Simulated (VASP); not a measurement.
## Si9O16 (a cell with a defect): single point with PBE+D3(BJ)

System: Si9O16 (a cell with a defect).

```
Si O
1.0
    -4.10430   -4.10430    0.00000
     4.10430   -4.10430    0.00000
     0.00000    0.00000    5.28340
Si O
9 16
Direct
  0.47633 0.48181 0.98571
  0.11184 0.48372 0.24957
  0.47632 0.48187 0.51345
  0.97099 0.50934 0.74962
  0.01776 0.02439 0.99385
  0.52867 0.97419 0.24959
  0.01778 0.02432 0.50547
  0.50927 0.99448 0.74961
  0.80486 0.66352 0.24946
  0.18691 0.48110 0.95538
  0.02115 0.21558 0.24969
  0.76399 0.49869 0.97452
  0.01997 0.85913 0.24968
  0.18684 0.48138 0.54380
  0.00153 0.20406 0.74958
  0.76401 0.49907 0.52460
  0.00206 0.80982 0.74974
  0.71246 0.02450 0.98761
  0.38587 0.64682 0.24957
  0.31743 0.99537 0.99890
  0.48768 0.28979 0.24965
  0.71246 0.02427 0.51161
  0.48346 0.69700 0.74967
  0.31744 0.99528 0.50034
  0.48624 0.28943 0.74951
```

```yaml
Program: VASP 6.6.1
Task: single point
Functional: PBE
Dispersion: D3(BJ)
Potentials_or_basis: VASP PAW PBE potentials, release 64 (Si, O)
Cutoff: 520 eV
k_mesh: 3 × 3 × 3
Occupations: fermi-dirac, width 0.02 eV
Spin: no spin polarisation
Dipole_correction: no
Further_INCAR_settings: LREAL = Auto; ALGO = Normal; EDIFF = 1e-06; NBANDS = 84
```

- Pressure: 62.7 GPa
- Largest force: 0.131 eV/Å
- Band gap on the k mesh: 2.77 eV
- Dispersion energy per atom: -0.280 eV

Forces in eV/Å, atoms in the order of the input:
```
Si  -0.005  0.023 -0.016
Si   0.127  0.028  0.000
Si  -0.004  0.021  0.017
Si  -0.023  0.009  0.000
Si  -0.007 -0.004  0.004
Si   0.029  0.027  0.000
Si  -0.006 -0.003 -0.003
Si   0.007 -0.007  0.000
Si  -0.041 -0.008  0.000
O   -0.018 -0.026 -0.028
O   -0.039  0.018 -0.002
O    0.014 -0.010 -0.015
O    0.020  0.007  0.000
O   -0.020 -0.026  0.030
O    0.035 -0.016  0.002
O    0.012 -0.006  0.014
O   -0.001  0.011  0.000
O   -0.031 -0.006  0.004
O    0.002 -0.016  0.000
O    0.002  0.003  0.017
O    0.001  0.000 -0.001
O   -0.028 -0.008 -0.005
O    0.009 -0.037  0.000
O    0.003  0.003 -0.016
O   -0.036  0.023 -0.001
```

Stress tensor (GPa, compression positive):
```
48.12 -4.18  0.03
-4.18 71.84 -0.02
 0.03 -0.02 68.18
```

Levels at points of the mesh, in eV from the valence-band top:
```tsv
k point	band 64	band 65	band 66	band 67	band 68	band 69
(0.00, 0.00, 0.00)	-3.23	-1.11	-0.72	3.18	3.29	3.73
```

It took 7.3 min on 1 thread of AMD EPYC 7R43 64-Core Processor (Zen 3) (shared host), peak memory 0.3 GiB.
